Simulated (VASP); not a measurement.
Runs of VASP 6.6.1 on AgCl. The structure is cubic, space group Fm-3m (No. 225). The conventional cell has a = 5.546 Å, b = 5.546 Å, c = 5.546 Å, α = 90.00°, β = 90.00°, γ = 90.00°. Ag (site symmetry m-3m) has 6 Cl at 2.77 Å within 3.7 Å. Cl (site symmetry m-3m) has 6 Ag at 2.77 Å within 3.7 Å. 

| level | potentials or basis | k mesh | cutoff (eV) | gap on the mesh (eV) | pressure (GPa) |
| --- | --- | --- | --- | --- | --- |
| PBE | VASP PAW PBE potentials, release 64 (Ag, Cl) | 4 × 4 × 4 | 500 | (c) | 1.6 |
| PBEsol | VASP PAW PBE potentials, release 64 (Ag, Cl) | 4 × 4 × 4 | 500 | (b) | -2.6 |
| PBE | VASP PAW PBE potentials, release 64 (Ag, Cl) | 8 × 8 × 8 | 500 | (a) | 1.5 |
| LDA | VASP PAW LDA potentials, release 64 (Ag, Cl) | 4 × 4 × 4 | 500 | 0.64 | -5.4 |
| r2SCAN | VASP PAW PBE potentials, release 64 (Ag, Cl) | 4 × 4 × 4 | 550 | 1.42 | 0.0 |

Alike in all rows: task single point; no spin polarisation; cell as given; smearing gaussian 0.01 eV.

Question: Estimate the missing entries.

Answer: (a) 0.91; (b) 0.73; (c) 0.90.

Caveats: some runs use coarse meshes; semilocal functionals underestimate gaps, and a narrow one can read as zero (at least some runs); the PAW data sets were made with another functional, which shifts forces and pressure a little (at least some runs).

A k mesh can miss the band edges, and the runs leave out spin-orbit coupling on Ag.

Wall-clock times with 2 atoms in the input: LDA single point, 7.6 s; PBEsol single point, 9.1 s; PBE single point (2 runs), 8.7 to 22 s each; r2SCAN single point, 36 s. They ran on one MPI rank of Intel Xeon 8259CL. Launch command: `mpirun -np 1 vasp_std > vasp.out`. Each time covers all that its run computed. The hosts were shared with other jobs, which can slow a run.
